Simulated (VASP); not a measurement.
# MgO in VASP: notebook, part 2 of 2

VASP 6.6.1. Earlier steps stand in the parts before.

## Step 4: Single point, PBE+D3(BJ)

Input file INCAR:

```
SYSTEM = MgO
PREC = Accurate ; ENCUT = 520
EDIFF = 1E-6 ; ISMEAR = 0
SIGMA = 0.02 ; LREAL = .FALSE.
LASPH = .TRUE. ; NELM = 120
ALGO = Normal ; ISIF = 2
LWAVE = .FALSE. ; LCHARG = .TRUE.
LDIPOL = .TRUE. ; IDIPOL = 3
DIPOL = 0.5 0.5 0.500 ; GGA = PE
IVDW = 12 ; LELF = .TRUE.
LVHAR = .TRUE. ; LVACPOTAV = .TRUE.
NBANDS = 11 ; GGA_COMPAT = .FALSE.
NELMDL = -8
```

Input file KPOINTS:

```
regular mesh
0
G
  12 12 1
  0 0 0
```

Input file POSCAR:

```
MgO
1.0
    3.2942177803      0.0000000000      0.0000000000
   -1.6471088902      2.8528762833      0.0000000000
    0.0000000000      0.0000000000     28.0000000000
Mg O
1 1
Direct
    0.3333333333      0.6666666667      0.5000000000
    0.6666666667      0.3333333333      0.5000000000
```

Potentials or basis: VASP PAW PBE potentials, release 64 (Mg, O).

On the command line:

```bash
cat potpaw_PBE.64/Mg/POTCAR potpaw_PBE.64/O/POTCAR > POTCAR
mpirun -np 1 vasp_std > vasp.out
```

OUTCAR:

```text
SYSTEM = MgO
   PREC = Accurate
   ENCUT = 520
   EDIFF = 1E-6
   ISMEAR = 0
   LREAL = .FALSE.
   LASPH = .TRUE.
   NELM = 120
   ISIF = 2
   GGA = PE
   IVDW = 12
   NELMDL = -8
 IVDW          = 12

 ion  position               nearest neighbor table
   1  0.333  0.667  0.500-   2 1.90   2 1.90   2 1.90
   2  0.667  0.333  0.500-   1 1.90   1 1.90   1 1.90

  LATTYP: Found a hexagonal cell.
 ALAT       =     3.2942177803
 C/A-ratio  =     8.4997416283

  Lattice vectors:

 A1 = (   3.2942177803,   0.0000000000,   0.0000000000)
 A2 = (  -1.6471088902,   2.8528762833,   0.0000000000)
 A3 = (   0.0000000000,   0.0000000000,  28.0000000000)

Analysis of symmetry for initial positions (statically):
=====================================================================
 Subroutine PRICEL returns:
 Original cell was already a primitive cell.

 Routine SETGRP: Setting up the symmetry group for a
 hexagonal supercell.

 Subroutine GETGRP returns: Found 12 space group operations
 (whereof 12 operations were pure point group operations)
 out of a pool of 24 trial point group operations.

The static configuration has the point symmetry D_3h.

Analysis of symmetry for dynamics (positions and initial velocities):
=====================================================================
 Subroutine PRICEL returns:
 Original cell was already a primitive cell.

 Routine SETGRP: Setting up the symmetry group for a
 hexagonal supercell.

 Subroutine GETGRP returns: Found 12 space group operations
 (whereof 12 operations were pure point group operations)
 out of a pool of 24 trial point group operations.

The dynamic configuration has the point symmetry D_3h.

 Subroutine INISYM returns: Found 12 space group operations
 (whereof 12 operations are pure point group operations),
 and found     1 'primitive' translations

----------------------------------------------------------------------------------------

                                     Primitive cell

[... 117 lines left out ...]
  energy-cutoff  :      520.00
  volume of cell :      263.14
 maximum number of plane-waves:      7134
 NGX is ok and might be reduce to    28
   NGX = 13   NGY = 13   NGZ =105

 dipolmoment           0.000000      0.000000      0.000000 electrons x Angstroem

 number of electron       7.9999996 magnetization

 dipolmoment           0.000000      0.000000     -0.000000 electrons x Angstroem

 Free energy of the ion-electron system (eV)
  ---------------------------------------------------
  ext. energy  EPLUGINS =         0.00000000
  ---------------------------------------------------
  free energy    TOTEN  =       -10.98161052 eV

  energy without entropy =      -10.98161052  energy(sigma->0) =      -10.98161052

 E-fermi :  -4.8193     XC(G=0):  -1.3543

 val. band max:       -4.9535223436   @ k =   0.3333   0.3333   0.0000
 cond. band min:      -1.5684487401   @ k =   0.0000   0.0000   0.0000
 fundamental gap:      3.3850736034
 Fermi energy:        -4.8192896360

 k-point     1 :       0.0000    0.0000    0.0000
  band No.  band energies     occupation
      1     -20.3015      2.00000
      2      -5.9106      2.00000
      3      -5.2803      2.00000
      4      -5.2803      2.00000
      5      -1.5684      0.00000
      6       0.0673      0.00000
      7       0.5769      0.00000
      8       0.9210      0.00000
      9       0.9651      0.00000
     10       1.8026      0.00000
     11       1.8574      0.00000
[... 239 lines left out ...]
 k-point    19 :       0.3333    0.3333    0.0000
  band No.  band energies     occupation
      1     -19.8381      2.00000
      2      -6.6350      2.00000
      3      -6.5440      2.00000
      4      -4.9535      2.00000
      5       3.7124      0.00000
      6       4.0704      0.00000
      7       4.2206      0.00000
      8       4.5086      0.00000
      9       5.4635      0.00000
     10       6.1266      0.00000
     11       6.6808      0.00000

------------------------ aborting loop because EDIFF is reached ----------------------------------------

 Edisp (eV)   -0.16044

 E8    (eV) :    -0.0669

  FORCE on cell =-STRESS in cart. coord.  units (eV):
  Direction    XX          YY          ZZ          XY          YZ          ZX
  --------------------------------------------------------------------------------------
  -------------------------------------------------------------------------------------
  Total      -0.03315    -0.03315    -0.02232     0.00000     0.00000     0.00000
  in kB      -0.20187    -0.20187    -0.13589     0.00000     0.00000     0.00000
  external pressure =       -0.18 kB  Pullay stress =        0.00 kB

 VOLUME and BASIS-vectors are now :
 -----------------------------------------------------------------------------
  energy-cutoff  :      520.00
  volume of cell :      263.14
      direct lattice vectors                 reciprocal lattice vectors
     3.294217780  0.000000000  0.000000000     0.303562201  0.175261718  0.000000000
    -1.647108890  2.852876283  0.000000000     0.000000000  0.350523437  0.000000000
     0.000000000  0.000000000 28.000000000     0.000000000  0.000000000  0.035714286

 POSITION                                       TOTAL-FORCE (eV/Angst)
 -----------------------------------------------------------------------------------
     -0.00000      1.90192     14.00000        -0.000000      0.000000      0.000000
      1.64711      0.95096     14.00000         0.000000     -0.000000      0.000000
 -----------------------------------------------------------------------------------
    total drift:                                0.000000     -0.000000      0.000000

  FREE ENERGIE OF THE ION-ELECTRON SYSTEM (eV)
  ---------------------------------------------------
  free  energy   TOTEN  =       -11.1420500529 eV

  energy  without entropy=      -11.1420500529  energy(sigma->0) =      -11.14205005

 vacuum level on the upper side and lower side of the slab         0.590         0.590
```

OSZICAR:

```text
N       E                     dE             d eps       ncg     rms          rms(c)
DAV:   1     0.629768200710E+02    0.62977E+02   -0.25222E+03   450   0.457E+02
DAV:   2    -0.496329233791E+01   -0.67940E+02   -0.59686E+02   656   0.983E+01
DAV:   3    -0.141846498394E+02   -0.92214E+01   -0.92113E+01   508   0.518E+01
[... 16 lines left out ...]
DAV:  20    -0.109815882291E+02   -0.71570E-04   -0.59696E-06   439   0.624E-03    0.680E-04
DAV:  21    -0.109815975308E+02   -0.93017E-05   -0.18197E-07   516   0.220E-03    0.843E-04
DAV:  22    -0.109816080568E+02   -0.10526E-04   -0.23390E-07   459   0.210E-03    0.304E-04
DAV:  23    -0.109816102429E+02   -0.21861E-05   -0.56444E-08   493   0.104E-03    0.262E-04
DAV:  24    -0.109816105248E+02   -0.28195E-06   -0.14018E-08   494   0.523E-04
   1 F= -.11142050E+02 E0= -.11142050E+02  d E =-.428422E-23
```

Wall time 2.1 min (1 thread of Intel Xeon 8481C, shared host); peak memory 0.43 GiB.

What came out:

```
Free energy                : -11.1421 eV
Band gap on the k mesh     : 3.39 eV (least direct gap 3.71 eV)
Dispersion energy per atom : -0.080 eV
```

## Step 5: Single point, PBE+D3(BJ)

Input file INCAR:

```
ALGO = Normal ; DIPOL = 0.5 0.5 0.500
EDIFF = 1E-6 ; ENCUT = 520
GGA = PE ; GGA_COMPAT = False
IDIPOL = 3 ; ISIF = 2
ISMEAR = 0 ; IVDW = 12
LASPH = True ; LCHARG = False
LDIPOL = True ; LREAL = False
LWAVE = False ; NBANDS = 11
NELM = 120 ; NELMDL = -8
PREC = Accurate ; SIGMA = 0.1
```

Input file KPOINTS:

```
k-points
0
Gamma
  6 6 1
```

Input file POSCAR:

```
MgO
1.0
    3.2942177803      0.0000000000      0.0000000000
   -1.6471088902      2.8528762833      0.0000000000
    0.0000000000      0.0000000000     28.0000000000
Mg O
1 1
Direct
    0.3333333333      0.6666666667      0.4999997234
    0.6666666667      0.3333333333      0.5000002766
```

On the command line:

```bash
cat potpaw_PBE.64/Mg/POTCAR potpaw_PBE.64/O/POTCAR > POTCAR
mpirun -np 1 vasp_std > vasp.out
```

It took 97 s on 1 thread of Intel Xeon 8481C, shared host; peak memory 0.41 GiB.

Results (log left out):

```
Free energy                : -11.1420 eV
Band gap on the k mesh     : 3.38 eV (least direct gap 3.71 eV)
Dispersion energy per atom : -0.080 eV
```

Levels at points of the mesh, in eV from the valence-band top:
```tsv
k point	band 1	band 2	band 3	band 4	band 5	band 6	band 7	band 8
(0.00, 0.00, 0.00)	-15.35	-0.96	-0.33	-0.33	3.38	5.02	5.53	5.87
(0.50, 0.00, 0.00)	-14.94	-2.32	-0.55	-0.11	7.55	7.79	8.34	9.39
```

## Step 6: The runs side by side

| level | k mesh | smearing | grid for exact exchange (PRECFOCK) | share of exact exchange | screening parameter | gap on the mesh (eV) |
| --- | --- | --- | --- | --- | --- | --- |
| HSE06+D3(BJ) | 6 × 6 × 1 | gaussian 0.02 eV | Normal | 0.25 | 0.2079 1/Å | 4.77 |
| PBE+D3(BJ) | 12 × 12 × 1 | gaussian 0.02 eV | - | - | - | 3.39 |
| PBE+D3(BJ) | 6 × 6 × 1 | gaussian 0.1 eV | - | - | - | 3.38 |

Alike in all rows: task single point; potentials or basis VASP PAW PBE potentials, release 64 (Mg, O); no spin polarisation; cell as given; cutoff (eV) 520.

On the cell as given the gap runs from 3.38 eV (PBE+D3(BJ)) to 4.77 eV (HSE06+D3(BJ)); the meshes differ, which moves gaps too.

Caveats: the PAW data sets were made with another functional, which shifts forces and pressure a little (at least some runs).

Absolute energies hang on the potentials; compare differences alone.
